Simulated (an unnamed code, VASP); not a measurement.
## Te2Mo: VASP beside the unnamed code

POSCAR

```
Te2Mo
1.0
    3.5257475478      0.0000000000      0.0000000000
   -1.7628737739      3.0533869437      0.0000000000
    0.0000000000      0.0000000000     31.5341825584
Mo Te
1 2
Direct
    0.3333333333      0.6666666667      0.2854045759
    0.6666666667      0.3333333333      0.3425439551
    0.6666666667      0.3333333333      0.2282651968
```

Contents of INCAR.step1:

```
SYSTEM = Te2Mo
PREC = Accurate ; ENCUT = 520
EDIFF = 1E-5 ; ISMEAR = 0
SIGMA = 0.01 ; LREAL = .False.
LASPH = .True. ; NELM = 60
ALGO = Normal ; ISIF = 2
LWAVE = .True. ; LCHARG = .False.
LDIPOL = .True. ; IDIPOL = 3
DIPOL = 0.5 0.5 0.285 ; GGA = PE
NBANDS = 20
```

INCAR.step2

```
SYSTEM = Te2Mo
PREC = Accurate ; ENCUT = 520
EDIFF = 1E-6 ; ISMEAR = 0
SIGMA = 0.01 ; LREAL = .False.
LASPH = .True. ; NELM = 60
ALGO = Normal ; ISIF = 2
LWAVE = .False. ; LCHARG = .False.
LDIPOL = .True. ; IDIPOL = 3
DIPOL = 0.5 0.5 0.285 ; GGA = PE
LHFCALC = .True. ; HFSCREEN = 0.2079
PRECFOCK = Normal ; ISTART = 1
NBANDS = 20
```

The input KPOINTS:

```
Automatic mesh
0
Gamma
  6 6 1
  0 0 0
```

Input for the unnamed code:

```yaml
crystal:
  lattice:
    - [3.5257475478, 0.0, 0.0]
    - [-1.7628737739, 3.0533869437, 0.0]
    - [0.0, 0.0, 31.5341825584]
  atoms:
    - { symbol: Mo, position: [0.3333333333, 0.6666666667, 0.2854045759] }
    - { symbol: Te, position: [0.6666666667, 0.3333333333, 0.3425439551] }
    - { symbol: Te, position: [0.6666666667, 0.3333333333, 0.2282651968] }
  periodic: [true, true, false]
kpoints:
  mp_grid: { grid: [6, 6, 1] }
  band_path:
    path: [[0.0, 0.0, 0.0], [0.5, 0.0, 0.0], [0.3333333333, 0.3333333333, 0.0]]
    npoints: 1
hamiltonian:
  xc: hse06
scf:
  occupations: { method: fixed }
  n_extra_bands: 4
output:
  forces: true
  stress: true
  eigenvalues: true
```

Change from the starting cell: hydrostatic strain -1.0%.

Alike in both runs: task single point; functional HSE06; k mesh 6 × 6 × 1; no spin polarisation.

```csv
,VASP,unnamed code
version,VASP 6.6.1,unnamed code
potentials or method,"VASP PAW PBE potentials, release 64 (Mo_sv, Te)","plane waves, PAW"
plane-wave cutoff (eV),520,420
occupations,"gaussian, width 0.01 eV",fixed
valence electrons in the cell,26,46
```

The unnamed code gave:

```
gap on the k mesh at the Fermi level (eV) : 1.56
rms of the force components (eV/Å)        : 0.136
```

Task: Estimate VASP's values.

Result: gap on the k mesh at the Fermi level (eV): 1.56; rms of the force components (eV/Å): 0.147.

Atom by atom the forces differ by 0.010 eV/Å (rms over components). VASP's potentials hold 26 valence electrons a cell and the unnamed code's 46, so a difference there can come from the potentials and not from the codes. The unnamed code's warnings: stress exchange threshold loose, stress scf threshold loose.

Neither program's run includes spin-orbit coupling.

Cost of the runs:

- unnamed code: 51 s of wall time on 1 NVIDIA H100 GPU, with 2 threads of an AMD EPYC 7R13 (Zen 3).

Each time is that of a single run on a shared host, so it is rough. A run may also have computed things that aren't shown. The unnamed code was a development build. These times show the scale of the cost.
